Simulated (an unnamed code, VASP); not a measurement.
# Sc in VASP and in the unnamed code

```
Sc
1.0
     0.00000    2.28182    2.28182
     2.28182    0.00000    2.28182
     2.28182    2.28182    0.00000
Sc
1
Direct
  0.00000 0.00000 0.00000
```

Alike in both runs: task single point; functional PBE; k mesh 13 × 13 × 13; occupations fermi-dirac, width 0.1 eV; no spin polarisation.

|  | VASP | unnamed code |
| --- | --- | --- |
| version | VASP 6.6.1 | unnamed code |
| potentials or method | VASP PAW PBE potentials, release 64 (Sc_sv) | plane waves (420 eV) with PAW, scalar-relativistic |
| plane-wave cutoff (eV) | 500 | 420 |
| valence electrons in the cell | 11 | 11 |

```csv
,VASP,unnamed code,unnamed code less VASP
pressure (GPa),2.3,2.3,-0.02
```

The functional is the same, so the differences come from potentials, cutoffs and numerics.

How long it took:

- unnamed code: 2.4 s of wall time on 1 thread of an Intel Xeon Platinum 8259CL (Skylake/Cascade Lake), started by `dft run input.yaml --threads 1 --pin off --max-ram 3584MiB --backend cpu --events-out ev --progress --plain --runs-dir out`.

Each run was timed once on a shared host, so it is rough. A run may also have computed things that aren't shown. The unnamed code was a development build.
